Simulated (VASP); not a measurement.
# Pt (P6_3/mmc) in VASP: further runs

Runs on Pt. Level: r2SCAN. Tasks: single point.

Program: VASP 6.6.1. These are calculated values, not measurements. Logs are shortened: lines on timing, memory, paths and dates and some standing lists are left out, and cuts for length are marked.

## Step 1: The cell of the first run

It takes space group P6_3/mmc (No. 194, hexagonal). Conventional cell: a = 2.761 Å, b = 2.761 Å, c = 4.912 Å, α = 90.00°, β = 90.00°, γ = 120.00°. Pt (site symmetry -6m2) has 12 Pt at 2.76 to 2.93 Å within 3.6 Å.

This isn't the form of Pt at room conditions, which is fcc.

## Step 2: Single point, r2SCAN (strain +0.000 along x and y, +0.025 along z)

POSCAR

```
Pt
1.0
    2.7606656158      0.0000000000      0.0000000000
   -1.3803328079      2.3908065546      0.0000000000
    0.0000000000      0.0000000000      4.9119373500
Pt
2
Direct
    0.6666666667      0.3333333333      0.7500000000
    0.3333333333      0.6666666667      0.2500000000
```

INCAR.step1

```
SYSTEM = Pt
PREC = Accurate
ENCUT = 520
ISMEAR = 0
SIGMA = 0.15
LREAL = .False.
LASPH = .True.
NELM = 60
NBANDS = 17
GGA = PE
ALGO = Normal
EDIFF = 1E-4
LWAVE = .True.
LCHARG = .False.
```

INCAR.step2

```
SYSTEM = Pt
PREC = Accurate
ENCUT = 520
EDIFF = 1E-6
ISMEAR = 0
SIGMA = 0.15
LREAL = .False.
LASPH = .True.
NELM = 60
ALGO = Normal
ISIF = 2
LWAVE = .False.
LCHARG = .False.
METAGGA = R2SCAN
LMIXTAU = .True.
NBANDS = 17
ISTART = 1
```

KPOINTS

```
regular mesh
0
Gamma
  18 18 10
  0 0 0
```

Potentials or basis: VASP PAW PBE potentials, release 64 (Pt).

On the command line:

```sh
$ cat potpaw_PBE.64/Pt/POTCAR > POTCAR
$ cp INCAR.step1 INCAR
$ mpirun -np 1 vasp_std > vasp.out
$ cp INCAR.step2 INCAR
$ mpirun -np 1 vasp_std > vasp.out
```

OUTCAR:

```text
SYSTEM = Pt
   PREC = Accurate
   ENCUT = 520
   EDIFF = 1E-6
   ISMEAR = 0
   LREAL = .False.
   LASPH = .True.
   NELM = 60
   ISIF = 2
   METAGGA = R2SCAN
   ISTART = 1

 ion  position               nearest neighbor table
   1  0.667  0.333  0.750-   2 2.93   2 2.93   2 2.93   2 2.93   2 2.93   2 2.93
   2  0.333  0.667  0.250-   1 2.93   1 2.93   1 2.93   1 2.93   1 2.93   1 2.93

  LATTYP: Found a hexagonal cell.
 ALAT       =     2.7606656158
 C/A-ratio  =     1.7792583506

  Lattice vectors:

 A1 = (   2.7606656158,   0.0000000000,   0.0000000000)
 A2 = (  -1.3803328079,   2.3908065546,   0.0000000000)
 A3 = (   0.0000000000,   0.0000000000,   4.9119373500)

Analysis of symmetry for initial positions (statically):
=====================================================================
 Subroutine PRICEL returns:
 Original cell was already a primitive cell.

 Routine SETGRP: Setting up the symmetry group for a
 hexagonal supercell.

 Subroutine GETGRP returns: Found 24 space group operations
 (whereof 12 operations were pure point group operations)
 out of a pool of 24 trial point group operations.

The static configuration has the point symmetry D_3d.
 The point group associated with its full space group is D_6h.

Analysis of symmetry for dynamics (positions and initial velocities):
=====================================================================
 Subroutine PRICEL returns:
 Original cell was already a primitive cell.

 Routine SETGRP: Setting up the symmetry group for a
 hexagonal supercell.

 Subroutine GETGRP returns: Found 24 space group operations
 (whereof 12 operations were pure point group operations)
 out of a pool of 24 trial point group operations.

The dynamic configuration has the point symmetry D_3d.
 The point group associated with its full space group is D_6h.

 Subroutine INISYM returns: Found 24 space group operations
 (whereof 12 operations are pure point group operations),
 and found     1 'primitive' translations

----------------------------------------------------------------------------------------

                                     Primitive cell

  volume of cell :      32.4199

  direct lattice vectors                    reciprocal lattice vectors
     2.760665616  0.000000000  0.000000000     0.362231483  0.209134444  0.000000000
    -1.380332808  2.390806555  0.000000000     0.000000000  0.418268888  0.000000000
     0.000000000  0.000000000  4.911937350     0.000000000  0.000000000  0.203585659

  length of vectors
     2.760665616  2.760665616  4.911937350     0.418268888  0.418268888  0.203585659

  position of ions in fractional coordinates (direct lattice)
     0.666666667  0.333333333  0.750000000
     0.333333333  0.666666667  0.250000000

  ion indices of the primitive-cell ions
   primitive index   ion index
                 1           1
                 2           2

----------------------------------------------------------------------------------------

 KPOINTS: regular mesh

Automatic generation of k-mesh.
 Grid dimensions read from file:
 generate k-points for:   18   18   10

 Generating k-lattice:

  Cartesian coordinates                     Fractional coordinates (reciprocal lattice)
     0.020123971  0.011618580  0.000000000     0.055555556 -0.000000000  0.000000000
     0.000000000  0.023237160  0.000000000     0.000000000  0.055555556  0.000000000
     0.000000000  0.000000000  0.020358566     0.000000000  0.000000000  0.100000000

  Length of vectors
     0.023237160  0.023237160  0.020358566

  Shift w.r.t. Gamma in fractional coordinates (k-lattice)
     0.000000000  0.000000000  0.000000000

 Subroutine IBZKPT returns following result:
 ===========================================

 Found    222 irreducible k-points:

 Following reciprocal coordinates:
            Coordinates               Weight
  0.000000  0.000000  0.000000      1.000000
  0.055556  0.000000  0.000000      6.000000
  0.111111  0.000000  0.000000      6.000000
  0.166667  0.000000  0.000000      6.000000
  0.222222  0.000000  0.000000      6.000000
  0.277778  0.000000  0.000000      6.000000
[... 16 lines left out ...]
  0.333333  0.111111  0.000000     12.000000
  0.388889  0.111111  0.000000     12.000000
 [... further k-points ...]
   k-points           NKPTS =    222   k-points in BZ     NKDIM =    222   number of bands    NBANDS=     17
   number of dos      NEDOS =    301   number of ions     NIONS =      2
   total plane-waves  NPLWV =  23040
   dimension x,y,z NGX =    24 NGY =   24 NGZ =   40
   dimension x,y,z NGXF=    48 NGYF=   48 NGZF=   80
   ions per type =               2
   NGX,Y,Z   is equivalent  to a cutoff of  14.45, 14.45, 13.54 a.u.
   NGXF,Y,Z  is equivalent  to a cutoff of  28.91, 28.91, 27.08 a.u.
 SYSTEM =  Pt
   PREC   = accura    normal or accurate (medium, high low for compatibility)
   ISTART =      1    job   : 0-new  1-cont  2-samecut
   ICHARG =      0    charge: 1-file 2-atom 10-const
   ISPIN  =      1    spin polarized calculation?
   LNONCOLLINEAR =      F non collinear calculations
   LSORBIT =      F    spin-orbit coupling
   LASPH  =      T    aspherical Exc in radial PAW
   ENCUT  =  520.0 eV  38.22 Ry    6.18 a.u.   5.13  5.13  9.13*2*pi/ulx,y,z
   NELM   =     60;   NELMIN=  2; NELMDL=  0     # of ELM steps
   EDIFF  = 0.1E-05   stopping-criterion for ELM
   LREAL  =      F    real-space projection
   EDIFFG = 0.1E-04   stopping-criterion for IOM
   NSW    =      0    number of steps for IOM
   IBRION =     -1    ionic relax: 0-MD 1-quasi-New 2-CG
   NFREE  =      0    steps in history (QN), initial steepest desc. (CG)
   ISIF   =      2    stress and relaxation
   ISYM   =      2    0-nonsym 1-usesym 2-fastsym
   POTIM  = 0.5000    time-step for ionic-motion
   TEBEG  =    0.0;   TEEND  =   0.0 temperature during run
   PSTRESS=    0.0 pullay stress
   NELECT =      20.0000    total number of electrons
   NUPDOWN=      -1.0000    fix difference up-down
   EMIN   =  10.00;   EMAX   =-10.00  energy-range for DOS
   EFERMI =   0.00;   METHOD = LEGACY
   ISMEAR =     0;   SIGMA  =   0.15  broadening in eV -4-tet -1-fermi 0-gaus
   EFERMI_NEDOS =   21; number of points for ismear=-14 and -15
   IALGO  =     38    algorithm
   IMIX   =      4    mixing-type and parameters
     AMIX     =   0.40;   BMIX     =  1.00
     AMIX_MAG =   1.60;   BMIX_MAG =  1.00
  volume/ion in A,a.u.               =      16.21       109.39
  Fermi-wavevector in a.u.,A,eV,Ry     =   1.393631  2.633581 26.425337  1.942207
  Thomas-Fermi vector in A             =   2.517258
   LORBIT       =      0    0 simple, 1 ext, 2 COOP (PROOUT), +10 PAW based schemes
   METAGGA = R2SCAN    functional components
   LHFCALC =     F    Hartree Fock is set to
   AEXX    =    0.0000 exact exchange contribution
   IVDW    =     0    specifies the selected vdW correction
   LEPSILON=     F    determine dielectric tensor
   LRPA    =     F    only Hartree local field effects (RPA)
 non-spin polarized calculation
 Gauss-broadening in eV      SIGMA  =   0.15
  energy-cutoff  :      520.00
  volume of cell :       32.42
 maximum number of plane-waves:       894
 NGX is ok and might be reduce to    24

 number of electron      20.0000002 magnetization

 Free energy of the ion-electron system (eV)
  ---------------------------------------------------
  ext. energy  EPLUGINS =         0.00000000
  ---------------------------------------------------
  free energy    TOTEN  =      -102.84086923 eV

  energy without entropy =     -102.80531571  energy(sigma->0) =     -102.82309247

 E-fermi :   9.6459     XC(G=0): -14.1081

 val. band max:        9.6427561501   @ k =   0.3889   0.0000   0.5000
 cond. band min:       9.6475800111   @ k =   0.2778   0.1667   0.5000
 fundamental gap:      0.0048238610
 Fermi energy:         9.6459233520

 k-point     1 :       0.0000    0.0000    0.0000
  band No.  band energies     occupation
      1       0.0010      2.00000
      2       2.5275      2.00000
      3       5.6128      2.00000
      4       6.2440      2.00000
      5       6.2440      2.00000
      6       6.5620      2.00000
[... 9 lines left out ...]
     16      27.8364      0.00000
     17      31.8294      0.00000

 k-point     2 :       0.0556    0.0000    0.0000
  band No.  band energies     occupation
      1       0.1185      2.00000
      2       2.6382      2.00000
      3       5.6253      2.00000
      4       6.2166      2.00000
      5       6.3325      2.00000
      6       6.5036      2.00000
[... 9 lines left out ...]
     16      27.9832      0.00000
     17      31.0679      0.00000

 k-point     3 :       0.1111    0.0000    0.0000
  band No.  band energies     occupation
      1       0.4620      2.00000
      2       2.9510      2.00000
      3       5.6011      2.00000
      4       6.1844      2.00000
      5       6.3887      2.00000
      6       6.5938      2.00000
[... 9 lines left out ...]
     16      28.1481      0.00000
     17      29.9958      0.00000

 k-point     4 :       0.1667    0.0000    0.0000
  band No.  band energies     occupation
      1       1.0017      2.00000
      2       3.3905      2.00000
      3       5.4926      2.00000
      4       6.0244      2.00000
      5       6.4185      2.00000
      6       6.5402      2.00000
[... 9 lines left out ...]
     16      28.2777      0.00000
     17      28.6004      0.00000
[... 343 lines left out ...]
      1       3.2636      2.00000
      2       3.9990      2.00000
      3       4.6829      2.00000
      4       5.6361      2.00000
      5       6.1878      2.00000
      6       6.3407      2.00000
[... 9 lines left out ...]
     16      25.5909      0.00000
     17      26.0360      0.00000

 k-point    23 :       0.3333    0.1111    0.0000
  band No.  band energies     occupation
      1       3.5441      2.00000
      2       3.7988      2.00000
      3       4.3876      2.00000
      4       6.0702      2.00000
      5       6.2401      2.00000
      6       6.6316      2.00000
[... 9 lines left out ...]
     16      23.9439      0.00000
     17      24.7777      0.00000

 k-point    24 :       0.3889    0.1111    0.0000
  band No.  band energies     occupation
      1       3.5973      2.00000
      2       3.6859      2.00000
      3       4.2078      2.00000
      4       6.2095      2.00000
      5       6.5440      2.00000
      6       6.5889      2.00000
[... 9 lines left out ...]
     16      22.4716      0.00000
     17      24.0950      0.00000

 [... further k-points ...]

------------------------ aborting loop because EDIFF is reached ----------------------------------------

  FORCE on cell =-STRESS in cart. coord.  units (eV):
  Direction    XX          YY          ZZ          XY          YZ          ZX
  --------------------------------------------------------------------------------------
  -------------------------------------------------------------------------------------
  Total       -1.9940896     -1.9940896     -2.4187239      0.0000000      0.0000000      0.0000000
  in kB      -98.5471780    -98.5471780   -119.5324473      0.0000000      0.0000000      0.0000000
  external PRESSURE =    -105.5422678 kB  Pullay stress =       0.0000000 kB

 VOLUME and BASIS-vectors are now :
 -----------------------------------------------------------------------------
  energy-cutoff  :      520.00
  volume of cell :       32.42
      direct lattice vectors                 reciprocal lattice vectors
     2.760665616  0.000000000  0.000000000     0.362231483  0.209134444  0.000000000
    -1.380332808  2.390806555  0.000000000     0.000000000  0.418268888  0.000000000
     0.000000000  0.000000000  4.911937350     0.000000000  0.000000000  0.203585659

 POSITION                                       TOTAL-FORCE (eV/Angst)
 -----------------------------------------------------------------------------------
      1.38033      0.79694      3.68395         0.000000      0.000000      0.000000
     -0.00000      1.59387      1.22798        -0.000000     -0.000000      0.000000
 -----------------------------------------------------------------------------------
    total drift:                               -0.000000      0.000000     -0.000000

  FREE ENERGIE OF THE ION-ELECTRON SYSTEM (eV)
  ---------------------------------------------------
  free  energy   TOTEN  =      -102.8408692298 eV

  energy  without entropy=     -102.8053157110  energy(sigma->0) =     -102.82309247
```

Run time: 5.7 min. Hardware: 1 thread of Oxide Virtual Turin-like, shared host; peak memory 0.21 GiB.

What came out:

* Free energy: -102.8409 eV
* Pressure: -10.6 GPa
* Band gap on the k mesh: zero (bands 10 and 11 overlap by 1.37 eV)

Caveat: the cell differs from its parent crystal (strain +0.000 along x and y, +0.025 along z); the cell stands under tension; the PAW data sets were made with another functional, which shifts forces and pressure a little; spin-orbit coupling is left out, which moves the levels of the heavy elements.

## Step 3: Single point, r2SCAN (strain +0.025 along x and y, -0.025 along z)

POSCAR

```
Pt
1.0
    2.8296822562      0.0000000000      0.0000000000
   -1.4148411281      2.4505767185      0.0000000000
    0.0000000000      0.0000000000      4.6723306500
Pt
2
Direct
    0.6666666667      0.3333333333      0.7500000000
    0.3333333333      0.6666666667      0.2500000000
```

INCAR.step1

```
PREC     = Accurate       # precision mode
ENCUT    = 520            # plane-wave cutoff, eV
ISMEAR   = 0              # smearing method
SIGMA    = 0.15           # smearing width, eV
LREAL    = False          # projectors in reciprocal space
LASPH    = True           # aspherical terms in the spheres
NELM     = 60             # most SCF steps
NBANDS   = 17             # bands
GGA      = PE             # functional
ALGO     = Normal         # electronic algorithm
EDIFF    = 1E-4           # SCF threshold, eV
LWAVE    = True           # write WAVECAR
LCHARG   = False          # write CHGCAR
```

INCAR.step2

```
PREC     = Accurate       # precision mode
ENCUT    = 520            # plane-wave cutoff, eV
EDIFF    = 1E-6           # SCF threshold, eV
ISMEAR   = 0              # smearing method
SIGMA    = 0.15           # smearing width, eV
LREAL    = False          # projectors in reciprocal space
LASPH    = True           # aspherical terms in the spheres
NELM     = 60             # most SCF steps
ALGO     = Normal         # electronic algorithm
ISIF     = 2              # what is computed and relaxed
LWAVE    = False          # write WAVECAR
LCHARG   = False          # write CHGCAR
METAGGA  = R2SCAN         # meta-GGA
LMIXTAU  = True         
NBANDS   = 17             # bands
ISTART   = 1
```

KPOINTS

```
Automatic mesh
0
Gamma
  18 18 10
```

Potentials or basis: VASP PAW PBE potentials, release 64 (Pt).

On the command line:

```sh
$ cat potpaw_PBE.64/Pt/POTCAR > POTCAR
$ cp INCAR.step1 INCAR
$ mpirun -np 1 vasp_std > vasp.out
$ cp INCAR.step2 INCAR
$ mpirun -np 1 vasp_std > vasp.out
```

Run time: 4.8 min. Hardware: 1 thread of Oxide Virtual Turin-like, shared host; peak memory 0.2 GiB.

It converged, with:

| Property | Result |
| --- | --- |
| Free energy | -102.8067 eV |
| Pressure | -11.4 GPa |
| Band gap on the k mesh | zero (bands 10 and 11 overlap by 1.20 eV) |

Stress tensor (GPa, compression positive):
```
-14.04   0.00   0.00
  0.00 -14.04   0.00
  0.00   0.00  -6.24
```

Levels at points of the mesh, in eV from the Fermi level:
| k point | band 7 | band 8 | band 9 | band 10 | band 11 | band 12 | band 13 | band 14 |
| --- | --- | --- | --- | --- | --- | --- | --- | --- |
| (0.00, 0.00, 0.00) | -2.93 | -2.16 | -2.16 | -0.28 | -0.28 | -0.06 | 5.42 | 15.85 |
| (0.50, 0.00, 0.00) | -2.64 | 0.06 | 0.10 | 0.32 | 2.27 | 3.64 | 7.75 | 9.52 |
| (0.00, 0.00, 0.50) | -3.43 | -3.43 | -0.88 | -0.88 | -0.88 | -0.88 | 13.49 | 13.49 |
| (0.50, 0.00, 0.50) | -0.78 | -0.78 | 0.22 | 0.22 | 1.86 | 1.86 | 6.43 | 6.43 |

Caveat: the cell differs from its parent crystal (strain +0.025 along x and y, -0.025 along z); the stress differs along the axes, from -14 to -6 GPa; the PAW data sets were made with another functional, which shifts forces and pressure a little; spin-orbit coupling is left out, which moves the levels of the heavy elements.
